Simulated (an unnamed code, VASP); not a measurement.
**One calculation of Fe, two programs**

INCAR

```
SYSTEM = Fe
PREC = Accurate
ENCUT = 690
EDIFF = 1E-6
ISMEAR = -1
SIGMA = 0.1
LREAL = .FALSE.
LASPH = .TRUE.
NELM = 120
ALGO = Normal
ISIF = 2
LWAVE = .FALSE.
LCHARG = .TRUE.
GGA = RE
LELF = .TRUE.
LVHAR = .TRUE.
NBANDS = 23
GGA_COMPAT = .FALSE.
```

KPOINTS

```
regular mesh
0
G
  13 13 13
  0 0 0
```

POSCAR

```
Fe
1.0
    0.0000000000      2.3503803785      2.3503803785
    2.3503803785      0.0000000000      2.3503803785
    2.3503803785      2.3503803785      0.0000000000
Fe
2
Direct
    0.1250000000      0.1250000000      0.1250000000
    0.8750000000      0.8750000000      0.8750000000
```

Input for the unnamed code:

```yaml
crystal:
  lattice:
    - [0.0, 2.3503803785, 2.3503803785]
    - [2.3503803785, 0.0, 2.3503803785]
    - [2.3503803785, 2.3503803785, 0.0]
  atoms:
    - { symbol: Fe, position: [0.125, 0.125, 0.125] }
    - { symbol: Fe, position: [0.875, 0.875, 0.875] }
hamiltonian:
  xc: revpbe
  pseudopotentials:
    kind: paw
    paw:
      Fe: "pseudopotentials/Fe.paw"
basis:
  ecutwfc: 420
  fft_grid_basis: typed
kpoints:
  mp_grid: { grid: [13, 13, 13], shift: [0, 0, 0] }
magnetization:
  spin_polarized: false
scf:
  occupations: { method: fermi_dirac, width: 0.1 }
  lower_state_search: "off"
output:
  stress: true
```

Alike in both runs: task single point; functional revPBE; k mesh 13 × 13 × 13; occupations fermi-dirac, width 0.1 eV; no spin polarisation.

```csv
,VASP,unnamed code
version,VASP 6.6.1,unnamed code
potentials or method,"VASP PAW PBE potentials, release 64 (Fe_sv)","plane waves (420 eV) with PAW, scalar-relativistic"
plane-wave cutoff (eV),690,420
valence electrons in the cell,32,32
```

The unnamed code gave:

| Quantity | Value |
| --- | --- |
| pressure (GPa) | 24.8 |

Question: What did VASP give for the same quantities?

Answer: Pressure (GPa): 23.5.

VASP's potentials were made for PBE, not for revPBE. With one functional, cell and mesh, what is left measures potentials, basis and numerics.

Time and hardware:

- unnamed code: 1.4 s of wall time on 2 threads of an Arm Neoverse V1.

Each run was timed once on a host shared with other jobs, which can slow it. A time includes anything else that the run computed. The unnamed code was a development build.
